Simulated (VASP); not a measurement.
# Hg2H3F (Amm2) in VASP: a series of runs, part 2 of 2

VASP 6.6.1. The steps go on from the part before.

### Step 3. Single point, PBE

This run uses another cell than the first one, of 19.74 Å³/atom.

INCAR

```
SYSTEM = Hg2H3F
ALGO     = Normal         ! electronic algorithm
EDIFF    = 1E-6           ! SCF threshold, eV
ENCUT    = 600            ! plane-wave cutoff, eV
GGA      = PE             ! functional
GGA_COMPAT= .False.      
ISIF     = 2              ! what is computed and relaxed
ISMEAR   = 0              ! smearing method
LASPH    = .True.         ! aspherical terms in the spheres
LCHARG   = .False.        ! write CHGCAR
LREAL    = .False.        ! projectors in reciprocal space
LWAVE    = .False.        ! write WAVECAR
NBANDS   = 26             ! bands
NELM     = 120            ! most SCF steps
PREC     = Accurate       ! precision mode
SIGMA    = 0.15           ! smearing width, eV
```

KPOINTS

```
k-points
0
Gamma
  4 3 3
  0 0 0
```

POSCAR

```
Hg2H3F
1.0
    4.0415269770      0.0000000000      0.0000000000
    0.0000000000      3.6790092475      3.9825273716
    0.0000000000     -3.6790092475      3.9825273716
Hg H F
2 3 1
Direct
    0.0000000000      0.0127923713      0.0127923713
    0.5000000000      0.5086912207      0.5086912207
    0.0000000000      0.2125974355      0.2125974355
    0.5000000000      0.7296859293      0.2781112855
    0.5000000000      0.2781112855      0.7296859293
    0.0000000000      0.7581217577      0.7581217577
```

Potentials or basis: VASP PAW PBE potentials, release 64 (Hg, H, F).

Launch:

```sh
cat potpaw_PBE.64/Hg/POTCAR potpaw_PBE.64/H/POTCAR potpaw_PBE.64/F/POTCAR > POTCAR
mpirun -np 1 vasp_std > vasp.out
```

OUTCAR:

```text
SYSTEM = Hg2H3F
   EDIFF = 1E-6
   ENCUT = 600
   GGA = PE
   ISIF = 2
   ISMEAR = 0
   LASPH = .True.
   LREAL = .False.
   NELM = 120
   PREC = Accurate

 ion  position               nearest neighbor table
   1  0.000  0.013  0.013-   3 1.59   6 2.03
   2  0.500  0.509  0.509-   4 1.66   5 1.66   6 2.83   6 2.83
   3  0.000  0.213  0.213-   1 1.59
   4  0.500  0.730  0.278-   2 1.66
   5  0.500  0.278  0.730-   2 1.66
   6  0.000  0.758  0.758-   1 2.03   2 2.83   2 2.83

[... 540 lines left out ...]
  -------------------------------------------------------------------------------------
  Total        0.1546223      0.3524019      0.8514248      0.0000000      0.0000000      0.0000000
  in kB        2.0917882      4.7674237     11.5183890      0.0000000      0.0000000      0.0000000
  external PRESSURE =       6.1258670 kB  Pullay stress =       0.0000000 kB

 VOLUME and BASIS-vectors are now :
 -----------------------------------------------------------------------------
  energy-cutoff  :      600.00
  volume of cell :      118.43
      direct lattice vectors                 reciprocal lattice vectors
     4.041526977  0.000000000  0.000000000     0.247431232  0.000000000  0.000000000
     0.000000000  3.679009247  3.982527372     0.000000000  0.135906155  0.125548415
     0.000000000 -3.679009247  3.982527372     0.000000000 -0.135906155  0.125548415

 POSITION                                       TOTAL-FORCE (eV/Angst)
 -----------------------------------------------------------------------------------
      0.00000      0.00000      0.10189         0.000000     -0.000000      0.197125
      2.02076      0.00000      4.05175         0.000000     -0.000000      0.047433
      0.00000      0.00000      1.69335         0.000000     -0.000000      0.116685
      2.02076      1.66135      4.01358         0.000000      0.152003     -0.038914
      2.02076     -1.66135      4.01358         0.000000     -0.152003     -0.038914
      0.00000      0.00000      6.03848         0.000000     -0.000000     -0.283415
 -----------------------------------------------------------------------------------
    total drift:                                0.000000     -0.000000      0.000742

  FREE ENERGIE OF THE ION-ELECTRON SYSTEM (eV)
  ---------------------------------------------------
  free  energy   TOTEN  =       -13.3311511909 eV

  energy  without entropy=      -13.3311511908  energy(sigma->0) =      -13.33115119
```

OSZICAR:

```text
N       E                     dE             d eps       ncg     rms          rms(c)
DAV:   1     0.255158327266E+03    0.25516E+03   -0.17129E+04   624   0.129E+03
DAV:   2    -0.109064811063E+01   -0.25625E+03   -0.23911E+03   652   0.312E+02
DAV:   3    -0.155227775309E+02   -0.14432E+02   -0.14324E+02   744   0.762E+01
DAV:   4    -0.156218661557E+02   -0.99089E-01   -0.98955E-01   674   0.640E+00
DAV:   5    -0.156222572820E+02   -0.39113E-03   -0.39112E-03   704   0.381E-01    0.130E+01
DAV:   6    -0.135101004001E+02    0.21122E+01   -0.45050E+00   874   0.269E+01    0.718E+00
DAV:   7    -0.133772697598E+02    0.13283E+00   -0.11382E+00   634   0.704E+00    0.383E+00
DAV:   8    -0.133350231229E+02    0.42247E-01   -0.17619E-01   680   0.299E+00    0.619E-01
DAV:   9    -0.133311165329E+02    0.39066E-02   -0.25907E-02   808   0.178E+00    0.361E-01
DAV:  10    -0.133308204667E+02    0.29607E-03   -0.63037E-03   640   0.612E-01    0.167E-01
DAV:  11    -0.133310902996E+02   -0.26983E-03   -0.13017E-03   648   0.214E-01    0.536E-02
DAV:  12    -0.133311309401E+02   -0.40641E-04   -0.91448E-05   696   0.923E-02    0.295E-02
DAV:  13    -0.133311507918E+02   -0.19852E-04   -0.54304E-05   652   0.738E-02    0.131E-02
DAV:  14    -0.133311511909E+02   -0.39909E-06   -0.62552E-06   680   0.182E-02
   1 F= -.13331151E+02 E0= -.13331151E+02  d E =-.468271E-11
```

stdout:

```text
POSCAR found type information on POSCAR HgH F
 POSCAR found :  3 types and       6 ions
 scaLAPACK will be used
 LDA part: xc-table for (Slater+PW92), standard interpolation
 POSCAR, INCAR and KPOINTS ok, starting setup
 FFT: planning ... GRIDC
 FFT: planning ... GRID_SOFT
 FFT: planning ... GRID
 WAVECAR not read
 entering main loop
```

Run time: 51 s. Hardware: 1 thread of Intel Xeon (Emerald Rapids), shared host; peak memory 0.27 GiB.

What came out:

- Free energy: -13.3312 eV
- Pressure: 0.6 GPa
- Largest force: 0.283 eV/Å
- Band gap on the k mesh: 3.55 eV (least direct gap 3.83 eV)

Forces on the atoms (eV/Å):
```
Hg   0.000  0.000  0.197
Hg   0.000  0.000  0.047
H    0.000  0.000  0.117
H    0.000  0.152 -0.039
H    0.000 -0.152 -0.039
F    0.000  0.000 -0.283
```

Levels at points of the mesh, in eV from the valence-band top:
```csv
k point,band 15,band 16,band 17,band 18,band 19,band 20
"(0.00, 0.00, 0.00)",-1.60,-0.95,-0.80,3.94,7.32,7.46
"(0.50, 0.00, 0.00)",-1.58,-0.86,-0.29,3.91,4.99,5.63
```

Caveat: spin-orbit coupling is left out, which moves the levels of the heavy elements.
